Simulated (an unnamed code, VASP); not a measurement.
# H: VASP beside the unnamed code

INCAR

```
SYSTEM = H
PREC = Accurate ; ENCUT = 520
EDIFF = 1E-6 ; ISMEAR = 0
SIGMA = 0.05 ; LREAL = .False.
LASPH = .True. ; NELM = 150
ALGO = Normal ; ISIF = 2
LWAVE = .False. ; LCHARG = .True.
ISPIN = 2 ; MAGMOM = 1.05 1.05
LORBIT = 11 ; GGA = PE
LELF = .True. ; LVHAR = .True.
NBANDS = 12
```

Contents of KPOINTS:

```
Automatic mesh
0
Gamma
  6 6 6
  0 0 0
```

Contents of POSCAR:

```
H
1.0
    5.2996000000      0.0000000000      0.0000000000
   -2.6498000000      4.5895882299      0.0000000000
    0.0000000000      0.0000000000      4.4946000000
H
2
Direct
    0.3333333333      0.6666666667      0.2500000000
    0.6666666667      0.3333333333      0.7500000000
```

Input for the unnamed code:

```yaml
crystal:
  lattice:
    - [5.2996, 0.0, 0.0]
    - [-2.6498, 4.5895882299, 0.0]
    - [0.0, 0.0, 4.4946]
  atoms:
    - { symbol: H, position: [0.3333333333, 0.6666666667, 0.25], spin: 1.05 }
    - { symbol: H, position: [0.6666666667, 0.3333333333, 0.75], spin: 1.05 }
basis:
  ecutwfc: 520.0
kpoints:
  mp_grid: { grid: [6, 6, 6] }
hamiltonian:
  xc: pbe
scf:
  occupations: { method: gaussian, width: 0.05 }
output:
  forces: true
  stress: true
  eigenvalues: true
  populations: true
magnetization:
  spin_polarized: true
```

Alike in both runs: task single point; functional PBE; k mesh 6 × 6 × 6; occupations gaussian, width 0.05 eV; collinear spin.

```csv
,VASP,unnamed code
version,VASP 6.6.1,unnamed code
potentials or method,"VASP PAW PBE potentials, release 64 (H)","scalar-relativistic, plane waves, PAW"
plane-wave cutoff (eV),520,520
valence electrons in the cell,2,2
```

|  | VASP | unnamed code | unnamed code less VASP |
| --- | --- | --- | --- |
| gap on the k mesh at the Fermi level (eV) | 6.84 | 6.84 | +0.001 |
| least direct gap on the mesh (eV) | 7.28 | 7.28 | 0.000 |
| pressure (GPa) | 0.0 | 0.0 | +0.03 |
| net moment per atom (μB) | 1.00 | 1.00 | 0.000 |
| size of the moment on the site where the two differ most (μB) | 0.38 | 0.95 | +0.569 |

Site moments also hang on the region over which each program counts them. The unnamed code's warnings: nearly empty spin channel levels not settled, published levels not confirmed.

Time and hardware:

- unnamed code: 16 s of wall time on 1 thread of an Arm Neoverse V1, started by `dft run input.yaml --threads 1 --pin off --max-ram 2048MiB --backend cpu --events-out ev --progress --plain --runs-dir out`.

Each run was timed once on a shared host, so it is rough. A run may also have computed things that aren't shown. The unnamed code was a development build.
